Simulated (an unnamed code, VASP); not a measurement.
**ZrO2: VASP beside the unnamed code**

```
Zr O
1.0
     0.00000    2.67195    2.67195
     2.67195    0.00000    2.67195
     2.67195    2.67195    0.00000
Zr O
1 2
Direct
  0.00000 0.00000 0.00000
  0.25000 0.25000 0.25000
  0.75000 0.75000 0.75000
```

Change from the starting cell: hydrostatic strain +5.0%.

Alike in both runs: task single point; functional r2SCAN; k mesh 8 × 8 × 8; no spin polarisation.

|  | VASP | unnamed code |
| --- | --- | --- |
| version | VASP 6.6.1 | unnamed code |
| potentials or method | VASP PAW PBE potentials, release 64 (Zr_sv, O) | plane waves, PAW |
| plane-wave cutoff (eV) | 660 | 500 |
| occupations | gaussian, width 0.01 eV | fixed |
| valence electrons in the cell | 24 | 24 |

|  | VASP | unnamed code | unnamed code less VASP |
| --- | --- | --- | --- |
| gap on the k mesh at the Fermi level (eV) | 3.41 | 3.41 | +0.006 |
| pressure (GPa) | -27.7 | -27.7 | 0.00 |

VASP's potentials were made for PBE, not for r2SCAN.

Cost of the runs:

- unnamed code: 4.9 s of wall time on 2 threads (processor not recorded), started by `dft run input.yaml --threads 2 --pin off --max-ram 2211MiB --backend cpu --events-out ev --progress --plain --runs-dir out`.

Each time is that of a single run on a shared host, so it is rough. A time includes anything else that the run computed. The unnamed code was a development build.
